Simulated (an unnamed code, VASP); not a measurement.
**ZrC in VASP and in the unnamed code**

```
Zr C
1.0
     0.00000    2.35021    2.35021
     2.35021    0.00000    2.35021
     2.35021    2.35021    0.00000
Zr C
1 1
Direct
  0.50000 0.50000 0.50000
  0.00266 0.00266 0.99734
```

Change from the starting cell: all C atoms moved +0.013 Å, as atom 2 along Cartesian [0 0 1].

Alike in both runs: task single point; functional PBE; k mesh 18 × 18 × 18; occupations gaussian, width 0.15 eV; no spin polarisation.

|  | VASP | unnamed code |
| --- | --- | --- |
| version | VASP 6.6.1 | unnamed code |
| potentials or method | VASP PAW PBE potentials, release 64 (Zr_sv, C) | scalar-relativistic, plane waves, PAW |
| plane-wave cutoff (eV) | 520 | 420 |
| valence electrons in the cell | 16 | 16 |

|  | VASP | unnamed code | unnamed code less VASP |
| --- | --- | --- | --- |
| gap on the k mesh at the Fermi level (eV) | none | none | - |
| pressure (GPa) | 1.5 | 1.2 | -0.25 |
| rms of the force components (eV/Å) | 0.051 | 0.050 | -0.0002 |

Atom by atom the forces differ by 0.000 eV/Å (rms over components). A gap of «none» marks a metal or a gap that the smearing closes.

Time and hardware:

|  | VASP | unnamed code |
| --- | --- | --- |
| wall time | not given | 11 s |
| run on | 1 core | 1 thread |
| processor | Intel Xeon 6975P-C (Granite Rapids) | Arm Neoverse V2 |
| launch command | `mpirun -np 1 vasp_std > vasp.out` | `dft run input.yaml --threads 1 --pin off --max-ram 2560MiB --backend cpu --events-out ev --progress --plain --runs-dir out` |

Each time is that of a single run on a host shared with other jobs, which can slow it. A time includes anything else that the run computed. The unnamed code was a development build. These times show the scale of the cost.
